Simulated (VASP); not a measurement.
# Ir4F in VASP: relaxation of the atoms with PBE

Aim: the relaxation of the atoms of Ir4F with PBE.

Everything below comes from runs of VASP 6.6.1. Logs are shortened: lines on timing, memory, paths and dates and some standing lists are left out, and cuts for length are marked.

## 1. The cell of the first run

The cell holds a slab with vacuum, 5 atoms: a = 2.737 Å, b = 3.870 Å, c = 19.460 Å, α = 90.00°, β = 90.00°, γ = 90.00°.

## 2. Relaxation of the atoms, PBE

Input file INCAR:

```
SYSTEM = Ir4F
  PREC = Accurate
  ENCUT = 520
  EDIFF = 1E-7
  ISMEAR = 0
  SIGMA = 0.1
  LREAL = .False.
  LASPH = .True.
  NELM = 120
  ALGO = Normal
  ISIF = 2
  LWAVE = .False.
  LCHARG = .False.
  LDIPOL = .True.
  IDIPOL = 3
  DIPOL = 0.5 0.5 0.349
  GGA = PE
  IBRION = 2
  NSW = 36
  EDIFFG = -0.025
  GGA_COMPAT = .False.
  NELMIN = 4
  NELMDL = -8
```

Input file KPOINTS:

```
Automatic mesh
0
Gamma
  10 7 1
  0 0 0
```

Input file POSCAR:

```
Ir4F
1.0
    2.7367600872      0.0000000000      0.0000000000
    0.0000000000      3.8703632323      0.0000000000
    0.0000000000      0.0000000000     19.4599433740
Ir F
4 1
Selective dynamics
Direct
    0.5000000000      0.5000000000      0.2055504440  F F F
    0.0000000000      0.0000000000      0.2758682253  F F F
    0.5000000000      0.5000000000      0.3454282602  F F F
    0.0000000000      0.0000000000      0.4090424736  F F F
    0.0000000000      0.0000000000      0.5107899434  F F T
```

Potentials or basis: VASP PAW PBE potentials, release 64 (Ir, F).

Run with:

```console
$ cat potpaw_PBE.64/Ir/POTCAR potpaw_PBE.64/F/POTCAR > POTCAR
$ mpirun -np 1 vasp_std > vasp.out
```

OUTCAR:

```text
SYSTEM = Ir4F
   PREC = Accurate
   ENCUT = 520
   EDIFF = 1E-7
   ISMEAR = 0
   LREAL = .False.
   LASPH = .True.
   NELM = 120
   ISIF = 2
   GGA = PE
   IBRION = 2
   NSW = 36
   EDIFFG = -0.025
   NELMIN = 4
   NELMDL = -8

 ion  position               nearest neighbor table
   1  0.500  0.500  0.206-   3 2.72   2 2.74   2 2.74   2 2.74   2 2.74
   2  0.000  0.000  0.276-   4 2.59   3 2.73   3 2.73   3 2.73   3 2.73   1 2.74   1 2.74   1 2.74
                             1 2.74
   3  0.500  0.500  0.345-   4 2.67   4 2.67   4 2.67   4 2.67   1 2.72   2 2.73   2 2.73   2 2.73
                             2 2.73
   4  0.000  0.000  0.409-   5 1.98   2 2.59   3 2.67   3 2.67   3 2.67   3 2.67
   5  0.000  0.000  0.511-   4 1.98

  LATTYP: Found a simple orthorhombic cell.
 ALAT       =     2.7367600872
 B/A-ratio  =     1.4142135624
 C/A-ratio  =     7.1105770159

  Lattice vectors:

 A1 = (   2.7367600872,   0.0000000000,   0.0000000000)
 A2 = (   0.0000000000,   3.8703632323,   0.0000000000)
 A3 = (   0.0000000000,   0.0000000000,  19.4599433740)

Analysis of symmetry for initial positions (statically):
=====================================================================
 Subroutine PRICEL returns:
 Original cell was already a primitive cell.

 Routine SETGRP: Setting up the symmetry group for a
 simple orthorhombic supercell.

 Subroutine GETGRP returns: Found  4 space group operations
 (whereof  4 operations were pure point group operations)
 out of a pool of  8 trial point group operations.

The static configuration has the point symmetry C_2v.

Analysis of symmetry for dynamics (positions and initial velocities):
=====================================================================
 Subroutine PRICEL returns:
 Original cell was already a primitive cell.

 Routine SETGRP: Setting up the symmetry group for a
 simple orthorhombic supercell.

 Subroutine GETGRP returns: Found  4 space group operations
 (whereof  4 operations were pure point group operations)
 out of a pool of  8 trial point group operations.

The dynamic configuration has the point symmetry C_2v.

Analysis of constrained symmetry for selective dynamics:
[... 126 lines left out ...]
   PSTRESS=    0.0 pullay stress
   NELECT =      43.0000    total number of electrons
   NUPDOWN=      -1.0000    fix difference up-down
   EMIN   =  10.00;   EMAX   =-10.00  energy-range for DOS
   EFERMI =   0.00;   METHOD = LEGACY
   ISMEAR =     0;   SIGMA  =   0.10  broadening in eV -4-tet -1-fermi 0-gaus
   EFERMI_NEDOS =   21; number of points for ismear=-14 and -15
   IALGO  =     38    algorithm
   IMIX   =      4    mixing-type and parameters
     AMIX     =   0.40;   BMIX     =  1.00
     AMIX_MAG =   1.60;   BMIX_MAG =  1.00
  volume/ion in A,a.u.               =      41.22       278.20
  Fermi-wavevector in a.u.,A,eV,Ry     =   0.970929  1.834790 12.826265  0.942704
  Thomas-Fermi vector in A             =   2.101105
   LORBIT       =      0    0 simple, 1 ext, 2 COOP (PROOUT), +10 PAW based schemes
   GGA     = PE    functional components
   LHFCALC =     F    Hartree Fock is set to
   AEXX    =    0.0000 exact exchange contribution
   IVDW    =     0    specifies the selected vdW correction
   LEPSILON=     F    determine dielectric tensor
   LRPA    =     F    only Hartree local field effects (RPA)
 conjugate gradient relaxation of ions
 non-spin polarized calculation
 Gauss-broadening in eV      SIGMA  =   0.10
  energy-cutoff  :      520.00
  volume of cell :      206.12
 maximum number of plane-waves:      5602
   NGX = 11   NGY = 15   NGZ = 73

 dipolmoment           0.000000      0.000000     -0.124285 electrons x Angstroem

--------------------------------------- Ionic step        1  -------------------------------------------

 number of electron      43.0000004 magnetization

 Free energy of the ion-electron system (eV)
  ---------------------------------------------------
  ext. energy  EPLUGINS =         0.00000000
  ---------------------------------------------------
  free energy    TOTEN  =       -35.87766048 eV

  energy without entropy =      -35.84173686  energy(sigma->0) =      -35.85969867

------------------------ aborting loop because EDIFF is reached ----------------------------------------

  FORCE on cell =-STRESS in cart. coord.  units (eV):
  Direction    XX          YY          ZZ          XY          YZ          ZX
  --------------------------------------------------------------------------------------
  -------------------------------------------------------------------------------------
  Total       -5.6221166     -4.3219518     -3.4183177      0.0000000      0.0000000      0.0000000
  in kB      -43.6998959    -33.5939038    -26.5700876      0.0000000      0.0000000      0.0000000
  external PRESSURE =     -34.6212958 kB  Pullay stress =       0.0000000 kB
[... 65 lines left out ...]
--------------------------------------- Ionic step        3  -------------------------------------------

 number of electron      43.0000004 magnetization

 dipolmoment           0.000000      0.000000      0.177136 electrons x Angstroem

 Free energy of the ion-electron system (eV)
  ---------------------------------------------------
  ext. energy  EPLUGINS =         0.00000000
  ---------------------------------------------------
  free energy    TOTEN  =       -35.95290080 eV

  energy without entropy =      -35.91794762  energy(sigma->0) =      -35.93542421

 E-fermi :  -1.6142     XC(G=0):  -5.3573

 val. band max:       -1.6195610219   @ k =   0.0000   0.0000   0.0000
 cond. band min:      -1.6122225747   @ k =   0.2000   0.1429   0.0000
 fundamental gap:      0.0073384472
 Fermi energy:        -1.6142089997

 k-point     1 :       0.0000    0.0000    0.0000
  band No.  band energies     occupation
      1     -24.3076      2.00000
      2     -11.1961      2.00000
      3      -8.5980      2.00000
      4      -8.4439      2.00000
      5      -7.8028      2.00000
      6      -7.0411      2.00000
[... 661 lines left out ...]
     24       0.3432      0.00000
     25       0.5076      0.00000

------------------------ aborting loop because EDIFF is reached ----------------------------------------

 vacuum level on the upper side and lower side of the slab       (xc-potential included)         1.376        -1.590

  FORCE on cell =-STRESS in cart. coord.  units (eV):
  Direction    XX          YY          ZZ          XY          YZ          ZX
  --------------------------------------------------------------------------------------
  -------------------------------------------------------------------------------------
  Total       -5.5107478     -4.3407343      0.2301585      0.0000000      0.0000000      0.0000000
  in kB      -42.8342430    -33.7398979      1.7889890      0.0000000      0.0000000      0.0000000
  external PRESSURE =     -24.9283840 kB  Pullay stress =       0.0000000 kB
[... 20 lines left out ...]
  FREE ENERGIE OF THE ION-ELECTRON SYSTEM (eV)
  ---------------------------------------------------
  free  energy   TOTEN  =       -35.9529008010 eV

  energy  without entropy=      -35.9179476225  energy(sigma->0) =      -35.93542421

 reached required accuracy - stopping structural energy minimisation

 vacuum level on the upper side and lower side of the slab         6.325         3.274
```

OSZICAR:

```text
N       E                     dE             d eps       ncg     rms          rms(c)
DAV:   1     0.439295580302E+03    0.43930E+03   -0.17391E+04  1200   0.143E+03
DAV:   2     0.261626317548E+02   -0.41313E+03   -0.39714E+03  1272   0.434E+02
DAV:   3    -0.353480230154E+02   -0.61511E+02   -0.59944E+02  1911   0.142E+02
[... 65 lines left out ...]
DAV:   9    -0.359529004159E+02   -0.33949E-06   -0.97005E-07  1521   0.896E-03    0.526E-03
DAV:  10    -0.359529003889E+02    0.26973E-07   -0.14252E-06  1112   0.847E-03    0.137E-03
DAV:  11    -0.359529006310E+02   -0.24216E-06   -0.12393E-07   717   0.233E-03    0.699E-04
DAV:  12    -0.359529007579E+02   -0.12682E-06   -0.44426E-08   633   0.171E-03    0.261E-04
DAV:  13    -0.359529008010E+02   -0.43122E-07   -0.15062E-08   629   0.102E-03
   3 F= -.35952901E+02 E0= -.35935424E+02  d E =-.752403E-01
```

Wall time 12 min (1 thread of AMD EPYC 7R43 (Zen 3), shared host); peak memory 0.3 GiB.

What came out:

* Free energy: -35.9529 eV
* Energy gained by relaxing: 15.0 meV/atom
* Ionic steps: 3
* Band gap on the k mesh: zero (an odd number of electrons rules out a gap without spin polarisation)

The path:
```csv
step,energy change (eV),largest force on free atoms (eV/Å),pressure (GPa)
1,0.0000,1.7159,-3.46
2,-0.0752,0.0374,-2.47
3,-0.0752,0.0003,-2.49
```

Final structure:
```
Ir F
1.0
     2.73676    0.00000    0.00000
     0.00000    3.87036    0.00000
     0.00000    0.00000   19.45994
Ir F
4 1
Direct
  0.50000 0.50000 0.20555
  0.00000 0.00000 0.27587
  0.50000 0.50000 0.34543
  0.00000 0.00000 0.40904
  0.00000 0.00000 0.50661
```

Caveat: spin-orbit coupling is left out, which moves the levels of the heavy elements.
